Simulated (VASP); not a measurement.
Ru, 2 atoms in the cell. It takes space group P6_3/mmc (No. 194, hexagonal). The conventional cell has a = 2.671 Å, b = 2.671 Å, c = 4.216 Å, α = 90.00°, β = 90.00°, γ = 120.00°. Ru (site symmetry -6m2) has 12 Ru at 2.61 to 2.67 Å within 3.4 Å. 

```yaml
Program: VASP 6.6.1
Task: single point
Functional: LDA
Potentials_or_basis: VASP PAW LDA potentials, release 64 (Ru_sv)
Cutoff: 560 eV
k_mesh: 20 × 20 × 12
Occupations: fermi-dirac, width 0.1 eV
Spin: no spin polarisation
Dipole_correction: no
Further_INCAR_settings: ALGO = Normal; EDIFF = 1e-06; NBANDS = 23
```

Potentials or basis: VASP PAW LDA potentials, release 64 (Ru_sv).

The run is started by

```sh
$ cat potpaw_LDA.64/Ru_sv/POTCAR > POTCAR
$ mpirun -np 1 vasp_std > vasp.out
```

Hardware: 1 thread of Intel(R) Xeon(R) Platinum 8259CL CPU @ 2.50GHz (Skylake/Cascade Lake), with other jobs on the host.

How long does it take, and how much memory?

Wall time 95 s on 1 thread of Intel(R) Xeon(R) Platinum 8259CL CPU @ 2.50GHz (Skylake/Cascade Lake) (shared host), peak memory 0.26 GiB. Counts: scf iterations 11, k points 308.
